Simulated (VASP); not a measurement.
Input of a VASP 6.6.1 run:

The input INCAR:

```
PREC = Accurate
ENCUT = 520
EDIFF = 1E-6
ISMEAR = 0
SIGMA = 0.005
LREAL = F
LASPH = T
NELM = 120
ALGO = Normal
ISIF = 2
LWAVE = F
LCHARG = F
GGA = RP
NBANDS = 15
GGA_COMPAT = F
NELMDL = -8
```

The input KPOINTS:

```
regular mesh
0
Gamma
  1 1 1
```

The input POSCAR:

```
H2C
1.0
   13.0146151263      0.0000000000      0.0000000000
    0.0000000000     13.5146151263      0.0000000000
    0.0000000000      0.0000000000     14.0146151263
C H
2 4
Direct
    0.5464629742      0.4883722070      0.4819340304
    0.4584836611      0.5218925715      0.5191687396
    0.5673625301      0.4101872167      0.4849231497
    0.6011579117      0.5377529617      0.4469678515
    0.4375902133      0.6000804799      0.5162077090
    0.4038344597      0.4725171132      0.5542047198
```

Potentials or basis: VASP PAW PBE potentials, release 64 (C, H).

Run with:

```sh
$ cat potpaw_PBE.64/C/POTCAR potpaw_PBE.64/H/POTCAR > POTCAR
$ mpirun -np 1 vasp_gam > vasp.out
```

(1) What does it give for the largest force?

(2) Estimate the gap between the frontier levels.

## Answers

(1) 0.042 eV/Å.

(2) 5.63 eV.

Caveat: the PAW data sets were made with another functional, which shifts forces and pressure a little.

Run time: the RPBE single point behind this (6 atoms in its input) took 5.8 min of wall time on one MPI rank of Intel Xeon 8481C. The host was shared with other jobs, which can slow a run.
